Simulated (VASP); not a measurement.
Crystal: MnSn3.

```
Sn Mn
1.0
     0.00000    3.66844    3.66844
     3.66844    0.00000    3.66844
     3.66844    3.66844    0.00000
Sn Mn
3 1
Cartesian
  1.8342 1.8342 1.8342
  5.5027 5.5027 5.5027
  3.6684 3.6684 3.6684
  0.0000 0.0000 0.0000
```

| Item | Value |
| --- | --- |
| Program | VASP 6.6.1 |
| Task | relaxation of cell and atoms |
| Functional | PBE |
| Potentials or basis | VASP PAW PBE potentials, release 64 (Sn_d, Mn_pv) |
| Cutoff | 600 eV |
| k mesh | 10 × 10 × 10 |
| Occupations | gaussian, width 0.1 eV |
| Spin | no spin polarisation |

At the start: pressure -6.4 GPa; volume 24.68 Å³/atom.

Where does the relaxation end?

Over 7 steps the energy falls by 64.7 meV/atom and the volume is 21.88 Å³/atom (-11.4 %); space group Fm-3m (No. 225, to 0.1 Å) before and after.

The path:
```csv
step,energy change (eV),largest force (eV/Å),pressure (GPa),volume (Å³)
1,0.0000,0.0000,-6.39,98.74
2,-0.2315,0.0000,1.37,85.33
3,-0.2590,0.0000,0.09,87.29
4,-0.2590,0.0000,-0.11,87.51
5,-0.2590,0.0000,-0.11,87.51
6,-0.2590,0.0000,-0.08,87.50
7,-0.2590,0.0000,-0.06,87.50
```

Final structure:
```cif
data_structure
_symmetry_space_group_name_H-M 'P 1'
_symmetry_Int_Tables_number 1
_cell_length_a 4.9832
_cell_length_b 4.9832
_cell_length_c 4.9832
_cell_angle_alpha 60.000
_cell_angle_beta 60.000
_cell_angle_gamma 60.000
_cell_volume 87.50
loop_
_atom_site_label
_atom_site_type_symbol
_atom_site_fract_x
_atom_site_fract_y
_atom_site_fract_z
_atom_site_occupancy
Sn1 Sn 0.25000 0.25000 0.25000 1
Sn2 Sn 0.75000 0.75000 0.75000 1
Sn3 Sn 0.50000 0.50000 0.50000 1
Mn1 Mn 0.00000 0.00000 0.00000 1
```

Caveat: the run has no spin polarisation.

Time and hardware: the PBE cell relaxation behind this (4 atoms in its input) took 20 min (wall time) on one MPI rank of Intel Xeon Platinum 8375C (Ice Lake). Command: `mpirun -np 1 vasp_std > vasp.out`. The host was shared with other jobs, which can slow a run.
